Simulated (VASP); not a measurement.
Wanted: the native input for a VASP 6.6.1 run.

```yaml
Task: relaxation of cell and atoms
Functional: PBE
Potentials_or_basis: VASP PAW PBE potentials, release 64 (Mo_sv)
Cutoff: 500 eV
k_mesh: 4 × 6 × 4
Occupations: gaussian, width 0.1 eV
Spin: no spin polarisation
Dipole_correction: no
Second_try: timeout
Further_INCAR_settings: ALGO = Normal; EDIFF = 1e-07; IBRION = 2; EDIFFG = -0.04; NSW = 90; ISIF = 3
```

The structure of Mo lies in POSCAR:

```
Mo
1.0
    5.5514500377      0.0000000000      0.0000000000
    1.4972167928      3.7021884828      0.0000000000
   -1.4521607256     -0.1429384917      5.8554337829
Mo
6
Direct
    0.6469499388      0.0954433190      0.4703546890
    0.2705051543      0.8453076457      0.8892821635
    0.7958266517      0.5814912765      0.4420454888
    0.1823136894      0.6505230354      0.5552293516
    0.1791950423      0.9367612652      0.2958189004
    0.2790885638      0.1501467819      0.6372498341
```

The cell was generated, and may not be a known phase.

These files were run (other wordings do the same):

INCAR

```
ALGO = Normal
EDIFF = 1E-7
EDIFFG = -0.04
ENCUT = 500
GGA = PE
GGA_COMPAT = F
IBRION = 2
ISIF = 3
ISMEAR = 0
KPAR = 8
LASPH = T
LCHARG = F
LREAL = F
LWAVE = F
NELM = 120
NELMIN = 4
NSW = 90
PREC = Accurate
SIGMA = 0.1
```

KPOINTS

```
k-points
0
Gamma
  4 6 4
```

Potentials or basis: VASP PAW PBE potentials, release 64 (Mo_sv).

Command:

```console
$ cat potpaw_PBE.64/Mo_sv/POTCAR > POTCAR
$ mpirun -np 8 vasp_std > vasp.out
```

Results of the run:

* Relaxed volume: 16.07 Å³/atom
* Relaxed cell: a = 5.434 Å, b = 5.200 Å, c = 4.823 Å, α = 106.96°, β = 124.25°, γ = 58.86°
* Space group after relaxing (to 0.1 Å): Fddd (No. 70)
* Pressure after relaxing: 0.0 GPa
* Largest force after relaxing: 0.036 eV/Å
* Band gap on the k mesh: zero (bands 42 and 43 overlap by 1.21 eV)

Caveat: the volume moved by over 15 % at a fixed basis, so the end points are rough.

It took 38 min on 8 MPI ranks on Intel(R) Xeon(R) Platinum 8375C CPU @ 2.90GHz (Ice Lake) (shared host), peak memory 0.41 GiB a rank.
